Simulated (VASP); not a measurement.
# ErBRh (P-6m2) in VASP: further runs, part 2 of 2

VASP 6.6.1.

**3. Single point, PBE**

This run uses another cell than the first one, of 16.06 Å³/atom.

Contents of INCAR:

```
PREC     = Accurate       # precision mode
ENCUT    = 690            # plane-wave cutoff, eV
EDIFF    = 1E-6           # SCF threshold, eV
ISMEAR   = 0              # smearing method
SIGMA    = 0.1            # smearing width, eV
LREAL    = F              # projectors in reciprocal space
LASPH    = T              # aspherical terms in the spheres
NELM     = 300            # most SCF steps
ALGO     = All            # electronic algorithm
ISIF     = 2              # what is computed and relaxed
LWAVE    = F              # write WAVECAR
LCHARG   = T              # write CHGCAR
GGA      = PE             # functional
LVHAR    = T            
NBANDS   = 27             # bands
GGA_COMPAT= F            
LMAXMIX  = 6              # l up to which the mixer works
ISEARCH  = 1            
KPAR     = 4
```

Contents of KPOINTS:

```
Automatic mesh
0
Gamma
  6 6 4
```

Contents of POSCAR:

```
ErBRh
1.0
    3.6759887813      0.0000000029      0.0000000000
   -1.8379943932      3.1834996671      0.0000000000
    0.0000000000      0.0000000000      4.1180515152
Er B Rh
1 1 1
Direct
    0.6666666667      0.3333333333      0.0000000000
    0.0000000000      0.0000000000      0.5000000000
    0.3333333333      0.6666666667      0.5000000000
```

Potentials or basis: VASP PAW PBE potentials, release 64 (Er, B, Rh_pv).

The run is started by

```console
cat potpaw_PBE.64/Er/POTCAR potpaw_PBE.64/B/POTCAR potpaw_PBE.64/Rh_pv/POTCAR > POTCAR
mpirun -np 4 vasp_std > vasp.out
```

OUTCAR:

```text
PREC = Accurate
   ENCUT = 690
   EDIFF = 1E-6
   ISMEAR = 0
   LREAL = F
   LASPH = T
   NELM = 300
   ISIF = 2
   GGA = PE

 ion  position               nearest neighbor table
   1  0.667  0.333  0.000-   3 2.96   3 2.96   3 2.96   3 2.96   2 2.96   2 2.96   2 2.96   2 2.96
                             2 2.96   2 2.96   3 2.96   3 2.96
   2  0.000  0.000  0.500-   3 2.12   3 2.12   3 2.12   1 2.96   1 2.96   1 2.96   1 2.96   1 2.96
                             1 2.96
   3  0.333  0.667  0.500-   2 2.12   2 2.12   2 2.12   1 2.96   1 2.96   1 2.96   1 2.96   1 2.96
                             1 2.96

  LATTYP: Found a hexagonal cell.
 ALAT       =     3.6759887813
 C/A-ratio  =     1.1202568235

  Lattice vectors:

 A1 = (   3.6759887813,   0.0000000029,   0.0000000000)
 A2 = (  -1.8379943932,   3.1834996671,   0.0000000000)
 A3 = (   0.0000000000,   0.0000000000,   4.1180515152)

Analysis of symmetry for initial positions (statically):
=====================================================================
 Subroutine PRICEL returns:
 Original cell was already a primitive cell.

 Routine SETGRP: Setting up the symmetry group for a
 hexagonal supercell.

 Subroutine GETGRP returns: Found 12 space group operations
 (whereof 12 operations were pure point group operations)
 out of a pool of 24 trial point group operations.

The static configuration has the point symmetry D_3h.

Analysis of symmetry for dynamics (positions and initial velocities):
=====================================================================
 Subroutine PRICEL returns:
 Original cell was already a primitive cell.

 Routine SETGRP: Setting up the symmetry group for a
 hexagonal supercell.

 Subroutine GETGRP returns: Found 12 space group operations
 (whereof 12 operations were pure point group operations)
 out of a pool of 24 trial point group operations.

The dynamic configuration has the point symmetry D_3h.

 Subroutine INISYM returns: Found 12 space group operations
 (whereof 12 operations are pure point group operations),
 and found     1 'primitive' translations

----------------------------------------------------------------------------------------

                                     Primitive cell

  volume of cell :      48.1915

  direct lattice vectors                    reciprocal lattice vectors
     3.675988781  0.000000003  0.000000000     0.272035651  0.157059856  0.000000000
    -1.837994393  3.183499667  0.000000000    -0.000000000  0.314119712  0.000000000
     0.000000000  0.000000000  4.118051515     0.000000000  0.000000000  0.242833291

  length of vectors
     3.675988781  3.675988781  4.118051515     0.314119712  0.314119712  0.242833291

  position of ions in fractional coordinates (direct lattice)
     0.666666667  0.333333333  0.000000000
     0.000000000  0.000000000  0.500000000
     0.333333333  0.666666667  0.500000000

  ion indices of the primitive-cell ions
   primitive index   ion index
                 1           1
                 2           2
                 3           3

----------------------------------------------------------------------------------------

 KPOINTS: Automatic mesh

Automatic generation of k-mesh.
 Grid dimensions read from file:
 generate k-points for:    6    6    4

 Generating k-lattice:

  Cartesian coordinates                     Fractional coordinates (reciprocal lattice)
     0.045339275  0.026176643  0.000000000     0.166666667 -0.000000000  0.000000000
    -0.000000000  0.052353285  0.000000000     0.000000000  0.166666667  0.000000000
     0.000000000  0.000000000  0.060708323     0.000000000  0.000000000  0.250000000

  Length of vectors
     0.052353285  0.052353285  0.060708323

  Shift w.r.t. Gamma in fractional coordinates (k-lattice)
     0.000000000  0.000000000  0.000000000

 Subroutine IBZKPT returns following result:
 ===========================================

 Found     21 irreducible k-points:

 Following reciprocal coordinates:
            Coordinates               Weight
  0.000000  0.000000  0.000000      1.000000
  0.166667  0.000000  0.000000      6.000000
  0.333333 -0.000000  0.000000      6.000000
  0.500000  0.000000  0.000000      3.000000
  0.166667  0.166667  0.000000      6.000000
  0.333333  0.166667  0.000000     12.000000
[... 13 lines left out ...]
  0.333333  0.166667  0.500000     12.000000
  0.333333  0.333333  0.500000      2.000000
   k-points           NKPTS =     21   k-points in BZ     NKDIM =     21   number of bands    NBANDS=     27
   number of dos      NEDOS =    301   number of ions     NIONS =      3
   total plane-waves  NPLWV =  36864
   dimension x,y,z NGX =    32 NGY =   32 NGZ =   36
   dimension x,y,z NGXF=    64 NGYF=   64 NGZF=   72
   ions per type =               1   1   1
   NGX,Y,Z   is equivalent  to a cutoff of  14.47, 14.47, 14.53 a.u.
   NGXF,Y,Z  is equivalent  to a cutoff of  28.94, 28.94, 29.07 a.u.
 SYSTEM =  unknown system
   PREC   = accura    normal or accurate (medium, high low for compatibility)
   ISTART =      0    job   : 0-new  1-cont  2-samecut
   ICHARG =      2    charge: 1-file 2-atom 10-const
   ISPIN  =      1    spin polarized calculation?
   LNONCOLLINEAR =      F non collinear calculations
   LSORBIT =      F    spin-orbit coupling
   LASPH  =      T    aspherical Exc in radial PAW
   ENCUT  =  690.0 eV  50.71 Ry    7.12 a.u.   7.87  7.87  8.82*2*pi/ulx,y,z
   NELM   =    300;   NELMIN=  2; NELMDL= -5     # of ELM steps
   EDIFF  = 0.1E-05   stopping-criterion for ELM
   LREAL  =      F    real-space projection
   EDIFFG = 0.1E-04   stopping-criterion for IOM
   NSW    =      0    number of steps for IOM
   IBRION =     -1    ionic relax: 0-MD 1-quasi-New 2-CG
   NFREE  =      0    steps in history (QN), initial steepest desc. (CG)
   ISIF   =      2    stress and relaxation
   ISYM   =      2    0-nonsym 1-usesym 2-fastsym
   POTIM  = 0.5000    time-step for ionic-motion
   TEBEG  =    0.0;   TEEND  =   0.0 temperature during run
   PSTRESS=    0.0 pullay stress
   NELECT =      40.0000    total number of electrons
   NUPDOWN=      -1.0000    fix difference up-down
   EMIN   =  10.00;   EMAX   =-10.00  energy-range for DOS
   EFERMI =   0.00;   METHOD = LEGACY
   ISMEAR =     0;   SIGMA  =   0.10  broadening in eV -4-tet -1-fermi 0-gaus
   EFERMI_NEDOS =   21; number of points for ismear=-14 and -15
   IALGO  =     58    algorithm
   IMIX   =      4    mixing-type and parameters
     AMIX     =   0.40;   BMIX     =  1.00
     AMIX_MAG =   1.60;   BMIX_MAG =  1.00
  volume/ion in A,a.u.               =      16.06       108.40
  Fermi-wavevector in a.u.,A,eV,Ry     =   1.538525  2.907391 32.205798  2.367059
  Thomas-Fermi vector in A             =   2.644881
   LORBIT       =      0    0 simple, 1 ext, 2 COOP (PROOUT), +10 PAW based schemes
   GGA     = PE    functional components
   LHFCALC =     F    Hartree Fock is set to
   AEXX    =    0.0000 exact exchange contribution
   IVDW    =     0    specifies the selected vdW correction
   LEPSILON=     F    determine dielectric tensor
   LRPA    =     F    only Hartree local field effects (RPA)
 non-spin polarized calculation
 Gauss-broadening in eV      SIGMA  =   0.10
  energy-cutoff  :      690.00
  volume of cell :       48.19
 maximum number of plane-waves:      2010
 NGX is ok and might be reduce to    32

 number of electron      39.9999997 magnetization

 Free energy of the ion-electron system (eV)
  ---------------------------------------------------
  ext. energy  EPLUGINS =         0.00000000
  ---------------------------------------------------
  free energy    TOTEN  =       -19.37738627 eV

  energy without entropy =      -19.23350234  energy(sigma->0) =      -19.30544431

 E-fermi :   5.8533     XC(G=0): -11.8508

 val. band max:        5.8494591522   @ k =   0.5000   0.0000   0.5000
 cond. band min:       5.8585894179   @ k =   0.0000   0.0000   0.0000
 fundamental gap:      0.0091302657
 Fermi energy:         5.8533112112

 k-point     1 :       0.0000    0.0000    0.0000
  band No.  band energies     occupation
      1     -42.0266      2.00000
      2     -40.8650      2.00000
      3     -40.8650      2.00000
      4     -40.5965      2.00000
      5     -16.3573      2.00000
      6     -16.2323      2.00000
[... 19 lines left out ...]
     26      11.5095      0.00000
     27      12.7768      0.00000
[... 577 lines left out ...]
      5     -16.4999      2.00000
      6     -16.4739      2.00000
[... 19 lines left out ...]
     26      12.9213      0.00000
     27      13.5250      0.00000

------------------------ aborting loop because EDIFF is reached ----------------------------------------

  FORCE on cell =-STRESS in cart. coord.  units (eV):
  Direction    XX          YY          ZZ          XY          YZ          ZX
  --------------------------------------------------------------------------------------
  -------------------------------------------------------------------------------------
  Total       -0.0379242     -0.0379242      0.5396824      0.0000000      0.0000000     -0.0000000
  in kB       -1.2608291     -1.2608291     17.9422974      0.0000000      0.0000000     -0.0000000
  external PRESSURE =       5.1402131 kB  Pullay stress =       0.0000000 kB

 VOLUME and BASIS-vectors are now :
 -----------------------------------------------------------------------------
  energy-cutoff  :      690.00
  volume of cell :       48.19
      direct lattice vectors                 reciprocal lattice vectors
     3.675988781  0.000000003  0.000000000     0.272035651  0.157059856  0.000000000
    -1.837994393  3.183499667  0.000000000    -0.000000000  0.314119712  0.000000000
     0.000000000  0.000000000  4.118051515     0.000000000  0.000000000  0.242833291

 POSITION                                       TOTAL-FORCE (eV/Angst)
 -----------------------------------------------------------------------------------
      1.83799      1.06117      0.00000         0.000000     -0.000000      0.000000
      0.00000      0.00000      2.05903        -0.000000      0.000000      0.000000
     -0.00000      2.12233      2.05903         0.000000      0.000000      0.000000
 -----------------------------------------------------------------------------------
    total drift:                                0.000000     -0.000000     -0.000000

  FREE ENERGIE OF THE ION-ELECTRON SYSTEM (eV)
  ---------------------------------------------------
  free  energy   TOTEN  =       -19.3773862671 eV

  energy  without entropy=      -19.2335061922  energy(sigma->0) =      -19.30544623
```

Run time: 73 s. Hardware: 4 MPI ranks of Intel Xeon Platinum 8559C (Emerald Rapids), shared host; peak memory 0.25 GiB.

What came out:

| Quantity | Value |
| --- | --- |
| Free energy | -19.3774 eV |
| Pressure | 0.5 GPa |
| Band gap on the k mesh | zero (bands 20 and 21 overlap by 0.07 eV) |

Stress tensor (GPa, compression positive):
```
-0.13  0.00  0.00
 0.00 -0.13  0.00
 0.00  0.00  1.79
```

Caveat: the k points lie up to 0.38 Å⁻¹ apart; spin-orbit coupling is left out, which moves the levels of the heavy elements; semilocal functionals describe open f shells poorly, which spoils levels, moments and volumes. Spin polarisation is off, so any magnetic state and its effect on volume and gap are missing.
